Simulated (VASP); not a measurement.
A run of VASP 6.6.1:

The input INCAR:

```
SYSTEM = Al2Pd
ALGO = Normal ; DIPOL = 0.5 0.5 0.494
EDIFF = 1E-6 ; ENCUT = 400
GGA = PS ; GGA_COMPAT = .False.
IDIPOL = 3 ; ISIF = 2
ISMEAR = 1 ; LASPH = .True.
LCHARG = .False. ; LDIPOL = .True.
LREAL = .False. ; LWAVE = .False.
NBANDS = 25 ; NELM = 120
NELMDL = -8 ; PREC = Accurate
SIGMA = 0.05
```

Contents of KPOINTS:

```
k-points
0
Gamma
  5 5 1
  0 0 0
```

File POSCAR:

```
Al2Pd
1.0
    4.1712730000      0.0000000000      0.0000000000
    2.0856365000      3.6124283841      0.0000000000
    0.0000000000      0.0000000000     21.9602027496
Al Pd
4 2
Direct
    0.3333333333      0.3333333333      0.4030681154
    0.0000000000      0.0000000000      0.4806136231
    0.6666666667      0.6666666667      0.5581591308
    0.3333333333      0.3333333333      0.6357046385
    0.0000000000      0.0000000000      0.3642953615
    0.3333333333      0.3333333333      0.5193863769
```

Potentials or basis: VASP PAW PBE potentials, release 64 (Al, Pd).

The run is started by

```console
$ cat potpaw_PBE.64/Al/POTCAR potpaw_PBE.64/Pd/POTCAR > POTCAR
$ mpirun -np 1 vasp_std > vasp.out
```

Hardware: 1 thread of Intel Xeon 8481C (shared host).

Q: How long does it take, and how much memory?

A: It took 86 s on 1 thread of Intel Xeon 8481C, with other jobs on the host, peak memory 0.32 GiB. Counts: scf iterations 28, k points 5.
